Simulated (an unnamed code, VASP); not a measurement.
# Two plane-wave programs on SrSc

INCAR

```
SYSTEM = SrSc
ALGO = Normal ; EDIFF = 1E-6
ENCUT = 500 ; GGA = PE
GGA_COMPAT = .FALSE. ; ISIF = 2
ISMEAR = 0 ; ISPIN = 2
LASPH = .TRUE. ; LCHARG = .FALSE.
LMAXMIX = 4 ; LORBIT = 11
LREAL = .FALSE. ; LWAVE = .FALSE.
MAGMOM = 0 1 ; NBANDS = 22
NELM = 200 ; PREC = Accurate
SIGMA = 0.1
```

KPOINTS

```
k-points
0
G
  4 4 4
  0 0 0
```

Contents of POSCAR:

```
SrSc
1.0
    0.0000000000      3.7537821800      3.7537821800
    3.7537821800      0.0000000000      3.7537821800
    3.7537821800      3.7537821800      0.0000000000
Sr Sc
1 1
Direct
    0.0000000000      0.0000000000      0.0000000000
    0.7500000000      0.7500000000      0.7500000000
```

Input for the unnamed code:

```yaml
crystal:
  lattice:
    - [0.0, 3.75378218, 3.75378218]
    - [3.75378218, 0.0, 3.75378218]
    - [3.75378218, 3.75378218, 0.0]
  atoms:
    - { symbol: Sr, position: [0.0, 0.0, 0.0] }
    - { symbol: Sc, position: [0.75, 0.75, 0.75], spin: 1.0 }
basis:
  ecutwfc: 420
kpoints:
  mp_grid: { grid: [4, 4, 4] }
hamiltonian:
  xc: pbe
scf:
  occupations: { method: gaussian, width: 0.1 }
  lower_state_search: "off"
output:
  forces: true
  stress: true
  eigenvalues: true
  populations: true
magnetization:
  spin_polarized: true
```

Alike in both runs: task single point; functional PBE; k mesh 4 × 4 × 4; occupations gaussian, width 0.1 eV; collinear spin.

|  | VASP | unnamed code |
| --- | --- | --- |
| version | VASP 6.6.1 | unnamed code |
| potentials or method | VASP PAW PBE potentials, release 64 (Sr_sv, Sc_sv) | scalar-relativistic, plane waves, PAW |
| plane-wave cutoff (eV) | 500 | 420 |
| valence electrons in the cell | 21 | 21 |

The unnamed code gave:

| Quantity | Value |
| --- | --- |
| gap on the k mesh at the Fermi level (eV) | none |
| pressure (GPa) | 0.8 |
| net moment per atom (μB) | 0.83 |
| size of the moment on the site where the two differ most (μB) | 0.86 |

**Question.** What did VASP give for the same quantities?

**Answer.** gap on the k mesh at the Fermi level (eV): none; pressure (GPa): 0.8; net moment per atom (μB): 0.83; size of the moment on the site where the two differ most (μB): 0.81.

Site moments also hang on the region over which each program counts them. A gap of «none» marks a metal or a gap that the smearing closes. With one functional, cell and mesh, what is left measures potentials, basis and numerics.

The k mesh is coarse, so the values compare programs but aren't converged.

Time and hardware:

- unnamed code: 3.8 s of wall time on 1 thread of an Arm Neoverse V2, started by `dft run input.yaml --threads 1 --pin off --max-ram 2048MiB --backend cpu --events-out ev --progress --plain --runs-dir out`.

Each time is that of a single run on a host shared with other jobs, which can slow it. A run may also have computed things that aren't shown. The unnamed code was a development build.
